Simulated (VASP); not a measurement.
A run of VASP 6.6.1 is set up as follows.

INCAR

```
SYSTEM = CS2
PREC     = Accurate       ! precision mode
ENCUT    = 520            ! plane-wave cutoff, eV
EDIFF    = 1E-5           ! SCF threshold, eV
ISMEAR   = -1             ! smearing method
SIGMA    = 0.02           ! smearing width, eV
LREAL    = Auto         
LASPH    = .True.         ! aspherical terms in the spheres
NELM     = 80             ! most SCF steps
ALGO     = Normal         ! electronic algorithm
ISIF     = 2              ! what is computed and relaxed
LWAVE    = .False.        ! write WAVECAR
LCHARG   = .False.        ! write CHGCAR
GGA      = PE             ! functional
IVDW     = 12             ! dispersion correction
NBANDS   = 82             ! bands
IBRION   = 0              ! ionic algorithm
NSW      = 40             ! ionic steps
POTIM    = 1.0            ! step
TEBEG    = 500.0        
TEEND    = 500.0        
ISYM     = 0            
NELMIN   = 4            
RANDOM_SEED= 208869 0 0   
MDALGO   = 3            
LANGEVIN_GAMMA= 20 20
```

The input KPOINTS:

```
regular mesh
0
Gamma
  1 1 1
  0 0 0
```

The input POSCAR:

```
CS2
1.0
    9.2831780000      0.0000000000      0.0000000000
    0.0000000000      9.2831780000      0.0000000000
    0.0000000000      0.0000000000      9.2831780000
S C
16 8
Direct
    0.5602069100      0.2641648300      0.7260018200
    0.6517228100      0.1698029500      0.4156461500
    0.9100915800      0.5945509600      0.4658652600
    0.9550731700      0.3841326200      0.7256525800
    0.3127646600      0.9655413400      0.2613114300
    0.5255182300      0.8448751300      0.0305691400
    0.9331763200      0.8769993300      0.2133174400
    0.8114826500      1.1308178300      0.0286826500
    0.5500982600      0.7304414700      0.5326870000
    0.3004183400      0.5234768500      0.4433020000
    1.0009154000      0.4692618500      0.1101431100
    0.6655118300      0.5012998400      0.0932472800
    0.2179915200      0.1469667900      0.8971660500
    0.1301849000      0.0438338100      0.5893268800
   -0.1493376100      0.7952777800      0.8077352300
    0.1746318200      0.7226417900      0.8600349200
    0.6060968500      0.2169339100      0.5708405900
    0.9323464800      0.4884998800      0.5955055900
    0.4186847600      0.9048800300      0.1457196500
    0.8715394200      1.0041304500      0.1215802800
    0.4253363200      0.6268650400      0.4880477900
    0.8332538400      0.4855706200      0.1012128900
    0.1755601500      0.0951754500      0.7428626700
    0.0125004900      0.7587911500      0.8345973800
```

Potentials or basis: VASP PAW PBE potentials, release 64 (S, C).

Run with:

```bash
$ cat potpaw_PBE.64/S/POTCAR potpaw_PBE.64/C/POTCAR > POTCAR
$ mpirun -np 1 vasp_gam > vasp.out
```

(1) What does it give for the dispersion energy per atom?

Answers

(1) -0.122 eV.

Caveat: the k points lie up to 0.68 Å⁻¹ apart.

Time and hardware: the PBE+D3(BJ) dynamics run behind this (24 atoms in its input) took 33 min of wall time on one MPI rank of Intel Xeon Platinum 8259CL (Skylake/Cascade Lake). The host was shared with other jobs.
